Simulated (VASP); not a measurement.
## TiC: single point with PBE

TiC:

```
Ti C
1.0
     4.01609    0.00000    0.00000
     0.00000    4.01609    0.00000
     0.00000    0.00000    4.87159
Ti C
3 3
Direct
  0.50000 0.50000 0.74136
  0.00000 0.50000 0.59563
  0.50000 0.00000 0.59563
  0.00000 0.50000 0.23433
  0.50000 0.00000 0.23433
  0.00000 0.00000 0.21923
```

The cell was generated, and may not be a known phase.

```json
{
  "Program": "VASP 6.6.1",
  "Task": "single point",
  "Functional": "PBE",
  "Potentials or basis": "VASP PAW PBE potentials, release 64 (Ti_sv, C)",
  "Cutoff": "520 eV",
  "k mesh": "4 × 4 × 4",
  "Occupations": "gaussian, width 0.1 eV",
  "Spin": "no spin polarisation"
}
```

| Property | Result |
| --- | --- |
| Pressure | 16.5 GPa |
| Largest force | 5.850 eV/Å |
| Band gap on the k mesh | zero (bands 24 and 25 overlap by 0.47 eV) |

Forces in eV/Å, atoms in the order of the input:
```
Ti   0.000  0.000  4.276
Ti   0.000  0.000  2.969
Ti   0.000  0.000  2.969
C    0.000  0.000 -5.850
C    0.000  0.000 -5.850
C    0.000  0.000  1.487
```

Stress tensor (GPa, compression positive):
```
17.00  0.00  0.00
 0.00 17.00  0.00
 0.00  0.00 15.65
```

Levels at points of the mesh, in eV from the Fermi level:
```csv
k point,band 20,band 21,band 22,band 23,band 24,band 25,band 26,band 27,band 28,band 29
"(0.00, 0.00, 0.00)",-2.35,-0.67,-0.38,-0.31,-0.31,0.12,0.49,0.75,0.75,2.33
"(0.50, 0.00, 0.00)",-1.48,-1.32,-0.90,-0.60,-0.38,0.44,0.45,0.81,1.69,1.71
"(0.50, 0.50, 0.00)",-0.96,-0.96,-0.60,-0.59,-0.51,0.58,0.67,0.67,2.11,2.11
"(0.00, 0.00, 0.50)",-1.66,-1.47,-0.65,-0.65,-0.56,-0.27,0.91,2.02,2.02,2.45
"(0.50, 0.00, 0.50)",-1.93,-1.80,-1.50,-0.18,-0.05,0.48,0.75,1.07,1.39,2.38
"(0.50, 0.50, 0.50)",-1.37,-1.37,-0.78,-0.77,-0.20,0.44,0.66,0.66,2.57,2.70
```

Wall time 2.3 min on 1 thread of AMD EPYC 7R13 (shared host), peak memory 0.16 GiB.

Caveat: the k points lie up to 0.39 Å⁻¹ apart; forces of over 1 eV/Å act on the atoms, so gaps and moduli don't describe the material at rest.
